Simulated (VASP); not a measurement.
# MoIr4 (R-3m) in VASP: notebook

The runs below take MoIr4 through single point, with PBEsol.

Program: VASP 6.6.1. These are calculated values, not measurements. Logs are shortened: lines on timing, memory, paths and dates and some standing lists are left out, and cuts for length are marked.

**1. The cell of the first run**

The structure is trigonal, space group R-3m (No. 166). The conventional cell has a = 2.716 Å, b = 2.716 Å, c = 33.495 Å, α = 90.00°, β = 90.00°, γ = 120.00°. Within 3.6 Å of Ir (site symmetry 3m) lie 9 Ir at 2.72 to 2.75 Å and 3 Mo at 2.72 Å. Within 3.6 Å of Ir (site symmetry 3m) lie 12 Ir at 2.69 to 2.75 Å. Within 3.6 Å of Mo (site symmetry -3m) lie 6 Mo at 2.72 Å and 6 Ir at 2.72 Å.

**2. Single point, PBEsol**

The input, INCAR:

```
SYSTEM = MoIr4
ALGO     = Fast           ! electronic algorithm
EDIFF    = 1E-6           ! SCF threshold, eV
ENCUT    = 520            ! plane-wave cutoff, eV
GGA      = PS             ! functional
ISIF     = 2              ! what is computed and relaxed
ISMEAR   = -1             ! smearing method
LASPH    = .TRUE.         ! aspherical terms in the spheres
LCHARG   = .TRUE.         ! write CHGCAR
LELF     = .TRUE.         ! ELF
LREAL    = .FALSE.        ! projectors in reciprocal space
LVHAR    = .TRUE.       
LWAVE    = .FALSE.        ! write WAVECAR
NBANDS   = 33             ! bands
NELM     = 80             ! most SCF steps
PREC     = Accurate       ! precision mode
SIGMA    = 0.05           ! smearing width, eV
```

The input, KPOINTS:

```
k-points
0
G
  11 11 11
  0 0 0
```

The input, POSCAR:

```
MoIr4
1.0
    1.3579405876      0.7840073638     11.1651474198
   -1.3579405876      0.7840073638     11.1651474198
    0.0000000000     -1.5680147275     11.1651474198
Ir Mo
4 1
Direct
    0.6002952778      0.6002952778      0.6002952778
    0.1993608398      0.1993608398      0.1993608398
    0.8006391602      0.8006391602      0.8006391602
    0.3997047222      0.3997047222      0.3997047222
    0.0000000000      0.0000000000      0.0000000000
```

Potentials or basis: VASP PAW PBE potentials, release 64 (Ir, Mo_sv).

On the command line:

```bash
$ cat potpaw_PBE.64/Ir/POTCAR potpaw_PBE.64/Mo_sv/POTCAR > POTCAR
$ mpirun -np 1 vasp_std > vasp.out
```

OUTCAR:

```text
SYSTEM = MoIr4
   EDIFF = 1E-6
   ENCUT = 520
   GGA = PS
   ISIF = 2
   ISMEAR = -1
   LASPH = .TRUE.
   LREAL = .FALSE.
   NELM = 80
   PREC = Accurate

 ion  position               nearest neighbor table
   1  0.600  0.600  0.600-   5 2.72   5 2.72   5 2.72   2 2.75   2 2.75   2 2.75
   2  0.199  0.199  0.199-   3 2.69   3 2.69   3 2.69   1 2.75   1 2.75   1 2.75
   3  0.801  0.801  0.801-   2 2.69   2 2.69   2 2.69   4 2.75   4 2.75   4 2.75
   4  0.400  0.400  0.400-   5 2.72   5 2.72   5 2.72   3 2.75   3 2.75   3 2.75
   5  0.000  0.000  0.000-   1 2.72   4 2.72   1 2.72   1 2.72   4 2.72   4 2.72

  LATTYP: Found a trigonal (rhomboedric) cell.
 ALAT       =    11.2747145016
 COS(alpha) =     0.9709878157

  Lattice vectors:

 A1 = (   1.3579405876,   0.7840073638,  11.1651474198)
 A2 = (  -1.3579405876,   0.7840073638,  11.1651474198)
 A3 = (   0.0000000000,  -1.5680147275,  11.1651474198)

Analysis of symmetry for initial positions (statically):
=====================================================================
 Subroutine PRICEL returns:
 Original cell was already a primitive cell.

 Routine SETGRP: Setting up the symmetry group for a
 trigonal (rhombohedral) supercell.

 Subroutine GETGRP returns: Found 12 space group operations
 (whereof 12 operations were pure point group operations)
 out of a pool of 12 trial point group operations.

The static configuration has the point symmetry D_3d.

Analysis of symmetry for dynamics (positions and initial velocities):
=====================================================================
 Subroutine PRICEL returns:
 Original cell was already a primitive cell.

 Routine SETGRP: Setting up the symmetry group for a
 trigonal (rhombohedral) supercell.

 Subroutine GETGRP returns: Found 12 space group operations
 (whereof 12 operations were pure point group operations)
 out of a pool of 12 trial point group operations.

The dynamic configuration has the point symmetry D_3d.

 Subroutine INISYM returns: Found 12 space group operations
 (whereof 12 operations are pure point group operations),
 and found     1 'primitive' translations

----------------------------------------------------------------------------------------

                                     Primitive cell

  volume of cell :      71.3209

  direct lattice vectors                    reciprocal lattice vectors
     1.357940588  0.784007364 11.165147420     0.368204621  0.212583037  0.029854808
    -1.357940588  0.784007364 11.165147420    -0.368204621  0.212583037  0.029854808
     0.000000000 -1.568014728 11.165147420     0.000000000 -0.425166075  0.029854808

  length of vectors
    11.274714502 11.274714502 11.274714502     0.426212976  0.426212976  0.426212976

  position of ions in fractional coordinates (direct lattice)
     0.600295278  0.600295278  0.600295278
     0.199360840  0.199360840  0.199360840
     0.800639160  0.800639160  0.800639160
     0.399704722  0.399704722  0.399704722
     0.000000000  0.000000000  0.000000000

  ion indices of the primitive-cell ions
   primitive index   ion index
                 1           1
                 2           2
                 3           3
                 4           4
                 5           5

----------------------------------------------------------------------------------------

 KPOINTS: k-points

Automatic generation of k-mesh.
 Grid dimensions read from file:
 generate k-points for:   11   11   11

 Generating k-lattice:

  Cartesian coordinates                     Fractional coordinates (reciprocal lattice)
     0.033473147  0.019325731  0.002714073     0.090909091 -0.000000000  0.000000000
    -0.033473147  0.019325731  0.002714073    -0.000000000  0.090909091  0.000000000
     0.000000000 -0.038651461  0.002714073     0.000000000  0.000000000  0.090909091

  Length of vectors
     0.038746634  0.038746634  0.038746634

  Shift w.r.t. Gamma in fractional coordinates (k-lattice)
     0.000000000  0.000000000  0.000000000

 Subroutine IBZKPT returns following result:
 ===========================================

 Found    146 irreducible k-points:

 Following reciprocal coordinates:
            Coordinates               Weight
  0.000000  0.000000  0.000000      1.000000
  0.090909  0.000000  0.000000      6.000000
  0.181818  0.000000 -0.000000      6.000000
  0.272727  0.000000  0.000000      6.000000
  0.363636 -0.000000  0.000000      6.000000
  0.454545  0.000000  0.000000      6.000000
[... 16 lines left out ...]
 -0.272727  0.181818  0.000000     12.000000
 -0.181818  0.181818  0.000000      6.000000
 [... further k-points ...]
   k-points           NKPTS =    146   k-points in BZ     NKDIM =    146   number of bands    NBANDS=     33
   number of dos      NEDOS =    301   number of ions     NIONS =      5
   total plane-waves  NPLWV = 592704
   dimension x,y,z NGX =    84 NGY =   84 NGZ =   84
   dimension x,y,z NGXF=   168 NGYF=  168 NGZF=  168
   ions per type =               4   1
   NGX,Y,Z   is equivalent  to a cutoff of  12.39, 12.39, 12.39 a.u.
   NGXF,Y,Z  is equivalent  to a cutoff of  24.77, 24.77, 24.77 a.u.
 SYSTEM =  MoIr4
   PREC   = accura    normal or accurate (medium, high low for compatibility)
   ISTART =      0    job   : 0-new  1-cont  2-samecut
   ICHARG =      2    charge: 1-file 2-atom 10-const
   ISPIN  =      1    spin polarized calculation?
   LNONCOLLINEAR =      F non collinear calculations
   LSORBIT =      F    spin-orbit coupling
   LASPH  =      T    aspherical Exc in radial PAW
   ENCUT  =  520.0 eV  38.22 Ry    6.18 a.u.  20.96 20.96 20.96*2*pi/ulx,y,z
   NELM   =     80;   NELMIN=  2; NELMDL= -5     # of ELM steps
   EDIFF  = 0.1E-05   stopping-criterion for ELM
   LREAL  =      F    real-space projection
   EDIFFG = 0.1E-04   stopping-criterion for IOM
   NSW    =      0    number of steps for IOM
   IBRION =     -1    ionic relax: 0-MD 1-quasi-New 2-CG
   NFREE  =      0    steps in history (QN), initial steepest desc. (CG)
   ISIF   =      2    stress and relaxation
   ISYM   =      2    0-nonsym 1-usesym 2-fastsym
   POTIM  = 0.5000    time-step for ionic-motion
   TEBEG  =    0.0;   TEEND  =   0.0 temperature during run
   PSTRESS=    0.0 pullay stress
   NELECT =      50.0000    total number of electrons
   NUPDOWN=      -1.0000    fix difference up-down
   EMIN   =  10.00;   EMAX   =-10.00  energy-range for DOS
   EFERMI =   0.00;   METHOD = LEGACY
   ISMEAR =    -1;   SIGMA  =   0.05  broadening in eV -4-tet -1-fermi 0-gaus
   EFERMI_NEDOS =   21; number of points for ismear=-14 and -15
   IALGO  =     68    algorithm
   IMIX   =      4    mixing-type and parameters
     AMIX     =   0.40;   BMIX     =  1.00
     AMIX_MAG =   1.60;   BMIX_MAG =  1.00
  volume/ion in A,a.u.               =      14.26        96.26
  Fermi-wavevector in a.u.,A,eV,Ry     =   1.454318  2.748262 28.776866  2.115040
  Thomas-Fermi vector in A             =   2.571482
   LORBIT       =      0    0 simple, 1 ext, 2 COOP (PROOUT), +10 PAW based schemes
   GGA     = PS    functional components
   LHFCALC =     F    Hartree Fock is set to
   AEXX    =    0.0000 exact exchange contribution
   IVDW    =     0    specifies the selected vdW correction
   LEPSILON=     F    determine dielectric tensor
   LRPA    =     F    only Hartree local field effects (RPA)
 non-spin polarized calculation
 RMM-DIIS sequential band-by-band and
  energy-cutoff  :      520.00
  volume of cell :       71.32
 maximum number of plane-waves:      1945
   NGX = 41   NGY = 41   NGZ = 41

 number of electron      50.0000000 magnetization

 Free energy of the ion-electron system (eV)
  ---------------------------------------------------
  ext. energy  EPLUGINS =         0.00000000
  ---------------------------------------------------
  free energy    TOTEN  =       -51.39625257 eV

  energy without entropy =      -51.34767222  energy(sigma->0) =      -51.37196239

 E-fermi :  10.7856     XC(G=0): -14.0506

 val. band max:       10.7837576215   @ k =   0.2727   0.2727   0.0000
 cond. band min:      10.7861657526   @ k =   0.4545   0.2727   0.0909
 fundamental gap:      0.0024081311
 Fermi energy:        10.7855862013

 k-point     1 :       0.0000    0.0000    0.0000
  band No.  band energies     occupation
      1     -50.2217      2.00000
      2     -24.4432      2.00000
      3     -23.5243      2.00000
      4     -23.5243      2.00000
      5       0.0500      2.00000
      6       1.4614      2.00000
[... 25 lines left out ...]
     32      11.2947      0.00008
     33      13.4367      0.00000

 k-point     2 :       0.0909    0.0000    0.0000
  band No.  band energies     occupation
      1     -50.2029      2.00000
      2     -24.4246      2.00000
      3     -23.6467      2.00000
      4     -23.5517      2.00000
      5       0.3739      2.00000
      6       1.7583      2.00000
[... 25 lines left out ...]
     32      12.2993      0.00000
     33      13.4598      0.00000

 k-point     3 :       0.1818    0.0000   -0.0000
  band No.  band energies     occupation
      1     -50.1521      2.00000
      2     -24.3746      2.00000
      3     -23.9679      2.00000
      4     -23.6248      2.00000
      5       1.2638      2.00000
      6       2.5049      2.00000
[... 25 lines left out ...]
     32      13.4567      0.00000
     33      13.9753      0.00000

 k-point     4 :       0.2727    0.0000    0.0000
  band No.  band energies     occupation
      1     -50.0849      2.00000
      2     -24.3741      2.00000
      3     -24.3086      2.00000
      4     -23.7191      2.00000
      5       2.4044      2.00000
      6       3.1698      2.00000
[... 25 lines left out ...]
     32      13.4024      0.00000
     33      15.3648      0.00000

 k-point     5 :       0.3636   -0.0000    0.0000
  band No.  band energies     occupation
      1     -50.0222      2.00000
      2     -24.7344      2.00000
      3     -24.2473      2.00000
      4     -23.8044      2.00000
      5       3.0329      2.00000
      6       3.4008      2.00000
[... 604 lines left out ...]
 k-point    22 :      -0.3636    0.1818   -0.0000
  band No.  band energies     occupation
      1     -49.9675      2.00000
      2     -24.8160      2.00000
      3     -24.1939      2.00000
      4     -24.1281      2.00000
      5       3.8800      2.00000
      6       3.9458      2.00000
[... 25 lines left out ...]
     32      16.2511      0.00000
     33      16.9009      0.00000

 k-point    23 :      -0.2727    0.1818    0.0000
  band No.  band energies     occupation
      1     -49.9992      2.00000
      2     -24.6914      2.00000
      3     -24.2248      2.00000
      4     -24.0285      2.00000
      5       3.8283      2.00000
      6       4.0331      2.00000
[... 25 lines left out ...]
     32      15.2411      0.00000
     33      17.0581      0.00000

 k-point    24 :      -0.1818    0.1818    0.0000
  band No.  band energies     occupation
      1     -50.0521      2.00000
      2     -24.4703      2.00000
      3     -24.2765      2.00000
      4     -23.8683      2.00000
      5       3.1218      2.00000
      6       3.7463      2.00000
[... 25 lines left out ...]
     32      13.9805      0.00000
     33      16.0180      0.00000

 [... further k-points ...]

------------------------ aborting loop because EDIFF is reached ----------------------------------------

  FORCE on cell =-STRESS in cart. coord.  units (eV):
  Direction    XX          YY          ZZ          XY          YZ          ZX
  --------------------------------------------------------------------------------------
  -------------------------------------------------------------------------------------
  Total        0.3820463      0.3820463      0.3586748      0.0000000      0.0000000      0.0000000
  in kB        8.5824236      8.5824236      8.0573989      0.0000000      0.0000000      0.0000000
  external PRESSURE =       8.4074154 kB  Pullay stress =       0.0000000 kB

 VOLUME and BASIS-vectors are now :
 -----------------------------------------------------------------------------
  energy-cutoff  :      520.00
  volume of cell :       71.32
      direct lattice vectors                 reciprocal lattice vectors
     1.357940588  0.784007364 11.165147420     0.368204621  0.212583037  0.029854808
    -1.357940588  0.784007364 11.165147420    -0.368204621  0.212583037  0.029854808
     0.000000000 -1.568014728 11.165147420     0.000000000 -0.425166075  0.029854808

 POSITION                                       TOTAL-FORCE (eV/Angst)
 -----------------------------------------------------------------------------------
      0.00000      0.00000     20.10716         0.000000      0.000000      0.006895
      0.00000      0.00000      6.67768         0.000000      0.000000      0.008547
      0.00000      0.00000     26.81776         0.000000     -0.000000     -0.008547
      0.00000      0.00000     13.38829         0.000000     -0.000000     -0.006895
      0.00000      0.00000      0.00000         0.000000     -0.000000      0.000000
 -----------------------------------------------------------------------------------
    total drift:                               -0.000000     -0.000000      0.000000

  FREE ENERGIE OF THE ION-ELECTRON SYSTEM (eV)
  ---------------------------------------------------
  free  energy   TOTEN  =       -51.3962525666 eV

  energy  without entropy=      -51.3476722165  energy(sigma->0) =      -51.37196239
```

It took 63 min on 1 thread of Intel Xeon 6975P-C (Granite Rapids), shared host; peak memory 1.4 GiB.

Results:

- Free energy: -51.3963 eV
- Pressure: 0.8 GPa
- Largest force: 0.009 eV/Å
- Band gap on the k mesh: zero (bands 25 and 26 overlap by 2.53 eV)

Forces on the atoms (eV/Å):
```
Ir   0.000  0.000  0.007
Ir   0.000  0.000  0.009
Ir   0.000  0.000 -0.009
Ir   0.000  0.000 -0.007
Mo   0.000  0.000  0.000
```

Levels at points of the mesh, in eV from the Fermi level:
| k point | band 22 | band 23 | band 24 | band 25 | band 26 | band 27 |
| --- | --- | --- | --- | --- | --- | --- |
| (0.00, 0.00, 0.00) | -1.72 | -1.55 | -1.40 | -1.08 | -1.08 | -1.06 |

Caveat: the PAW data sets were made with another functional, which shifts forces and pressure a little; spin-orbit coupling is left out, which moves the levels of the heavy elements.

**3. Single point, PBEsol**

The input, INCAR:

```
SYSTEM = MoIr4
  PREC = Accurate
  ENCUT = 520
  EDIFF = 1E-6
  ISMEAR = -1
  SIGMA = 0.05
  LREAL = .FALSE.
  LASPH = .TRUE.
  NELM = 80
  ALGO = Fast
  ISIF = 2
  LWAVE = .FALSE.
  LCHARG = .TRUE.
  GGA = PS
  LELF = .TRUE.
  LVHAR = .TRUE.
  NBANDS = 33
```

The input, KPOINTS:

```
Automatic mesh
0
G
  11 11 11
  0 0 0
```

The input, POSCAR:

```
MoIr4
1.0
    1.3580818359      0.7840889136     11.1665704660
   -1.3580818359      0.7840889136     11.1665704660
    0.0000000000     -1.5681778271     11.1665704660
Ir Mo
4 1
Direct
    0.6002958991      0.6002958991      0.6002958991
    0.1993617035      0.1993617035      0.1993617035
    0.8006382965      0.8006382965      0.8006382965
    0.3997041009      0.3997041009      0.3997041009
    0.0000000000      0.0000000000      0.0000000000
```

Potentials or basis: VASP PAW PBE potentials, release 64 (Ir, Mo_sv).

On the command line:

```bash
$ cat potpaw_PBE.64/Ir/POTCAR potpaw_PBE.64/Mo_sv/POTCAR > POTCAR
$ mpirun -np 1 vasp_std > vasp.out
```

Run time: 72 min. Hardware: 1 thread of Intel Xeon 6975P-C (Granite Rapids), shared host; peak memory 1.4 GiB.

The run converged. Its results:

```yaml
Free_energy: -51.3964 eV
Pressure: 0.7 GPa
Largest_force: 0.007 eV/Å
Band_gap_on_the_k_mesh: zero (bands 25 and 26 overlap by 2.53 eV)
```

Forces in eV/Å, atoms in the order of the input:
```
Ir   0.000  0.000  0.007
Ir   0.000  0.000  0.007
Ir   0.000  0.000 -0.007
Ir   0.000  0.000 -0.007
Mo   0.000  0.000  0.000
```

Levels at points of the mesh, in eV from the Fermi level:
```
           k point  band 21  band 22  band 23  band 24  band 25  band 26  band 27  band 28
(0.00, 0.00, 0.00)    -1.72    -1.72    -1.55    -1.40    -1.08    -1.08    -1.06    -1.06
```

Caveat: the PAW data sets were made with another functional, which shifts forces and pressure a little; spin-orbit coupling is left out, which moves the levels of the heavy elements.
